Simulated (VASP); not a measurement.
# GaN in VASP: single point with LDA

Aim: the single point of GaN with LDA.

Program: VASP 6.6.1. These are calculated values, not measurements. Logs are shortened: lines on timing, memory, paths and dates and some standing lists are left out, and cuts for length are marked.

**1. The cell of the first run**

The cell holds a slab with vacuum, 2 atoms: a = 3.214 Å, b = 3.214 Å, c = 21.120 Å, α = 90.00°, β = 90.00°, γ = 120.00°.

**2. Single point, LDA**

INCAR

```
PREC = Accurate ; ENCUT = 520
EDIFF = 1E-6 ; ISMEAR = 0
SIGMA = 0.04 ; LREAL = False
LASPH = True ; NELM = 120
ALGO = Normal ; ISIF = 2
LWAVE = False ; LCHARG = False
LDIPOL = True ; IDIPOL = 3
DIPOL = 0.5 0.5 0.641 ; GGA = CA
NBANDS = 16 ; GGA_COMPAT = False
NELMDL = -8
```

KPOINTS

```
regular mesh
0
Gamma
  12 12 1
```

POSCAR

```
GaN
1.0
    3.2137010624      0.0000000000      0.0000000000
   -1.6068505312      2.7831467602      0.0000000000
    0.0000000000      0.0000000000     21.1200000000
Ga N
1 1
Direct
    0.3333333333      0.6666666667      0.6403640297
    0.0000000000      0.0000000000      0.6423208528
```

Potentials or basis: VASP PAW LDA potentials, release 64 (Ga_d, N).

On the command line:

```sh
> cat potpaw_LDA.64/Ga_d/POTCAR potpaw_LDA.64/N/POTCAR > POTCAR
> mpirun -np 1 vasp_std > vasp.out
```

OUTCAR:

```text
PREC = Accurate
   ENCUT = 520
   EDIFF = 1E-6
   ISMEAR = 0
   LREAL = False
   LASPH = True
   NELM = 120
   ISIF = 2
   GGA = CA
   NELMDL = -8

 ion  position               nearest neighbor table
   1  0.333  0.667  0.640-   2 1.86   2 1.86   2 1.86
   2  0.000  0.000  0.642-   1 1.86   1 1.86   1 1.86

  LATTYP: Found a hexagonal cell.
 ALAT       =     3.2137010624
 C/A-ratio  =     6.5718620338

  Lattice vectors:

 A1 = (   3.2137010624,   0.0000000000,   0.0000000000)
 A2 = (  -1.6068505312,   2.7831467602,   0.0000000000)
 A3 = (   0.0000000000,   0.0000000000,  21.1200000000)

Analysis of symmetry for initial positions (statically):
=====================================================================
 Subroutine PRICEL returns:
 Original cell was already a primitive cell.

 Routine SETGRP: Setting up the symmetry group for a
 hexagonal supercell.

 Subroutine GETGRP returns: Found  6 space group operations
 (whereof  6 operations were pure point group operations)
 out of a pool of 24 trial point group operations.

The static configuration has the point symmetry C_3v.

Analysis of symmetry for dynamics (positions and initial velocities):
=====================================================================
 Subroutine PRICEL returns:
 Original cell was already a primitive cell.

 Routine SETGRP: Setting up the symmetry group for a
 hexagonal supercell.

 Subroutine GETGRP returns: Found  6 space group operations
 (whereof  6 operations were pure point group operations)
 out of a pool of 24 trial point group operations.

The dynamic configuration has the point symmetry C_3v.

 Subroutine INISYM returns: Found  6 space group operations
 (whereof  6 operations are pure point group operations),
 and found     1 'primitive' translations

----------------------------------------------------------------------------------------

                                     Primitive cell

  volume of cell :     188.9015

  direct lattice vectors                    reciprocal lattice vectors
     3.213701062  0.000000000  0.000000000     0.311167710  0.179652761  0.000000000
    -1.606850531  2.783146760  0.000000000     0.000000000  0.359305522  0.000000000
     0.000000000  0.000000000 21.120000000     0.000000000  0.000000000  0.047348485

  length of vectors
     3.213701062  3.213701062 21.120000000     0.359305522  0.359305522  0.047348485

  position of ions in fractional coordinates (direct lattice)
     0.333333333  0.666666667  0.640364030
     0.000000000  0.000000000  0.642320853

  ion indices of the primitive-cell ions
   primitive index   ion index
                 1           1
                 2           2

----------------------------------------------------------------------------------------

 KPOINTS: regular mesh

Automatic generation of k-mesh.
 Grid dimensions read from file:
 generate k-points for:   12   12    1

 Generating k-lattice:

  Cartesian coordinates                     Fractional coordinates (reciprocal lattice)
     0.025930642  0.014971063  0.000000000     0.083333333  0.000000000  0.000000000
     0.000000000  0.029942127  0.000000000     0.000000000  0.083333333  0.000000000
     0.000000000  0.000000000  0.047348485     0.000000000  0.000000000  1.000000000

  Length of vectors
     0.029942127  0.029942127  0.047348485

  Shift w.r.t. Gamma in fractional coordinates (k-lattice)
     0.000000000  0.000000000  0.000000000

 Subroutine IBZKPT returns following result:
 ===========================================

 Found     19 irreducible k-points:

 Following reciprocal coordinates:
            Coordinates               Weight
  0.000000  0.000000  0.000000      1.000000
  0.083333 -0.000000  0.000000      6.000000
  0.166667  0.000000  0.000000      6.000000
  0.250000  0.000000  0.000000      6.000000
  0.333333 -0.000000  0.000000      6.000000
  0.416667 -0.000000  0.000000      6.000000
[... 11 lines left out ...]
  0.333333  0.250000  0.000000     12.000000
  0.333333  0.333333  0.000000      2.000000
   k-points           NKPTS =     19   k-points in BZ     NKDIM =     19   number of bands    NBANDS=     16
   number of dos      NEDOS =    301   number of ions     NIONS =      2
   total plane-waves  NPLWV =  92160
   dimension x,y,z NGX =    24 NGY =   24 NGZ =  160
   dimension x,y,z NGXF=    48 NGYF=   48 NGZF=  320
   ions per type =               1   1
   NGX,Y,Z   is equivalent  to a cutoff of  12.42, 12.42, 12.59 a.u.
   NGXF,Y,Z  is equivalent  to a cutoff of  24.83, 24.83, 25.19 a.u.
 SYSTEM =  unknown system
   PREC   = accura    normal or accurate (medium, high low for compatibility)
   ISTART =      0    job   : 0-new  1-cont  2-samecut
   ICHARG =      2    charge: 1-file 2-atom 10-const
   ISPIN  =      1    spin polarized calculation?
   LNONCOLLINEAR =      F non collinear calculations
   LSORBIT =      F    spin-orbit coupling
   LASPH  =      T    aspherical Exc in radial PAW
   ENCUT  =  520.0 eV  38.22 Ry    6.18 a.u.   5.98  5.98 39.27*2*pi/ulx,y,z
   NELM   =    120;   NELMIN=  2; NELMDL= -8     # of ELM steps
   EDIFF  = 0.1E-05   stopping-criterion for ELM
   LREAL  =      F    real-space projection
[... 7 lines left out ...]
   TEBEG  =    0.0;   TEEND  =   0.0 temperature during run
   PSTRESS=    0.0 pullay stress
   NELECT =      18.0000    total number of electrons
   NUPDOWN=      -1.0000    fix difference up-down
   EMIN   =  10.00;   EMAX   =-10.00  energy-range for DOS
   EFERMI =   0.00;   METHOD = LEGACY
   ISMEAR =     0;   SIGMA  =   0.04  broadening in eV -4-tet -1-fermi 0-gaus
   EFERMI_NEDOS =   21; number of points for ismear=-14 and -15
   IALGO  =     38    algorithm
   IMIX   =      4    mixing-type and parameters
     AMIX     =   0.40;   BMIX     =  1.00
     AMIX_MAG =   1.60;   BMIX_MAG =  1.00
  volume/ion in A,a.u.               =      94.45       637.39
  Fermi-wavevector in a.u.,A,eV,Ry     =   0.747746  1.413034  7.607336  0.559123
  Thomas-Fermi vector in A             =   1.843872
   LORBIT       =      0    0 simple, 1 ext, 2 COOP (PROOUT), +10 PAW based schemes
   GGA     = CA    functional components
   LHFCALC =     F    Hartree Fock is set to
   AEXX    =    0.0000 exact exchange contribution
   IVDW    =     0    specifies the selected vdW correction
   LEPSILON=     F    determine dielectric tensor
   LRPA    =     F    only Hartree local field effects (RPA)
 non-spin polarized calculation
 Gauss-broadening in eV      SIGMA  =   0.04
  energy-cutoff  :      520.00
  volume of cell :      188.90
 maximum number of plane-waves:      5136
 NGX is ok and might be reduce to    24
   NGX = 11   NGY = 11   NGZ = 79

 dipolmoment           0.000000      0.000000     -0.000000 electrons x Angstroem

 number of electron      17.9999978 magnetization

 dipolmoment           0.000000      0.000000      0.012115 electrons x Angstroem

 Free energy of the ion-electron system (eV)
  ---------------------------------------------------
  ext. energy  EPLUGINS =         0.00000000
  ---------------------------------------------------
  free energy    TOTEN  =       -12.90814013 eV

  energy without entropy =      -12.90814013  energy(sigma->0) =      -12.90814013

 E-fermi :  -4.2239     XC(G=0):  -2.1638

 val. band max:       -4.3970125422   @ k =   0.3333   0.3333   0.0000
 cond. band min:      -2.2648300022   @ k =   0.0000   0.0000   0.0000
 fundamental gap:      2.1321825400
 Fermi energy:        -4.2239048924

 k-point     1 :       0.0000    0.0000    0.0000
  band No.  band energies     occupation
      1     -19.5919      2.00000
      2     -17.9111      2.00000
      3     -17.9111      2.00000
      4     -17.6586      2.00000
      5     -17.6586      2.00000
      6     -16.8931      2.00000
[... 8 lines left out ...]
     15       2.9329      0.00000
     16       3.2957      0.00000

 k-point     2 :       0.0833   -0.0000    0.0000
  band No.  band energies     occupation
      1     -19.5410      2.00000
      2     -17.9141      2.00000
      3     -17.8920      2.00000
      4     -17.6669      2.00000
      5     -17.6597      2.00000
      6     -16.8531      2.00000
[... 8 lines left out ...]
     15       3.0826      0.00000
     16       3.3639      0.00000

 k-point     3 :       0.1667    0.0000    0.0000
  band No.  band energies     occupation
      1     -19.4074      2.00000
      2     -17.9157      2.00000
      3     -17.8389      2.00000
      4     -17.6894      2.00000
      5     -17.6630      2.00000
      6     -16.7265      2.00000
[... 8 lines left out ...]
     15       3.4964      0.00000
     16       3.5717      0.00000

 k-point     4 :       0.2500    0.0000    0.0000
  band No.  band energies     occupation
      1     -19.2437      2.00000
      2     -17.9014      2.00000
      3     -17.7649      2.00000
      4     -17.7193      2.00000
      5     -17.6671      2.00000
      6     -16.4957      2.00000
[... 8 lines left out ...]
     15       3.9168      0.00000
     16       3.9847      0.00000
[... 229 lines left out ...]
 k-point    17 :       0.2500    0.2500    0.0000
  band No.  band energies     occupation
      1     -18.9791      2.00000
      2     -17.8824      2.00000
      3     -17.7586      2.00000
      4     -17.6970      2.00000
      5     -17.6268      2.00000
      6     -15.6199      2.00000
[... 8 lines left out ...]
     15       5.3450      0.00000
     16       5.5190      0.00000

 k-point    18 :       0.3333    0.2500    0.0000
  band No.  band energies     occupation
      1     -18.9393      2.00000
      2     -17.8725      2.00000
      3     -17.7621      2.00000
      4     -17.7051      2.00000
      5     -17.6161      2.00000
      6     -15.3561      2.00000
[... 8 lines left out ...]
     15       6.3542      0.00000
     16       6.3738      0.00000

 k-point    19 :       0.3333    0.3333    0.0000
  band No.  band energies     occupation
      1     -18.9209      2.00000
      2     -17.8751      2.00000
      3     -17.7595      2.00000
      4     -17.7121      2.00000
      5     -17.6163      2.00000
      6     -15.2487      2.00000
[... 8 lines left out ...]
     15       7.0168      0.00000
     16       7.3636      0.00000

------------------------ aborting loop because EDIFF is reached ----------------------------------------

 vacuum level on the upper side and lower side of the slab       (xc-potential included)        -0.070        -0.311

  FORCE on cell =-STRESS in cart. coord.  units (eV):
  Direction    XX          YY          ZZ          XY          YZ          ZX
  --------------------------------------------------------------------------------------
  -------------------------------------------------------------------------------------
  Total       -1.8935759     -1.8935759     -0.0217393     -0.0000000      0.0000000     -0.0000000
  in kB      -16.0604537    -16.0604537     -0.1843826     -0.0000000      0.0000000     -0.0000000
  external PRESSURE =     -10.7684300 kB  Pullay stress =       0.0000000 kB

 VOLUME and BASIS-vectors are now :
 -----------------------------------------------------------------------------
  energy-cutoff  :      520.00
  volume of cell :      188.90
      direct lattice vectors                 reciprocal lattice vectors
     3.213701062  0.000000000  0.000000000     0.311167710  0.179652761  0.000000000
    -1.606850531  2.783146760  0.000000000     0.000000000  0.359305522  0.000000000
     0.000000000  0.000000000 21.120000000     0.000000000  0.000000000  0.047348485

 POSITION                                       TOTAL-FORCE (eV/Angst)
 -----------------------------------------------------------------------------------
     -0.00000      1.85543     13.52449         0.000000     -0.000000      0.182820
      0.00000      0.00000     13.56582        -0.000000      0.000000     -0.182820
 -----------------------------------------------------------------------------------
    total drift:                               -0.000004      0.000004     -0.000823

  FREE ENERGIE OF THE ION-ELECTRON SYSTEM (eV)
  ---------------------------------------------------
  free  energy   TOTEN  =       -12.9081401267 eV

  energy  without entropy=      -12.9081401267  energy(sigma->0) =      -12.90814013

 vacuum level on the upper side and lower side of the slab         1.205         0.960
```

Run time: 76 s. Hardware: 1 thread of Intel Xeon Platinum 8259CL at 2.50GHz (Skylake/Cascade Lake), shared host; peak memory 0.25 GiB.

Results:

| Quantity | Value |
| --- | --- |
| Free energy | -12.9081 eV |
| Largest force | 0.183 eV/Å |
| Band gap on the k mesh | 2.13 eV (least direct gap 2.48 eV) |

Forces in eV/Å, atoms in the order of the input:
```
Ga   0.000  0.000  0.183
N    0.000  0.000 -0.183
```
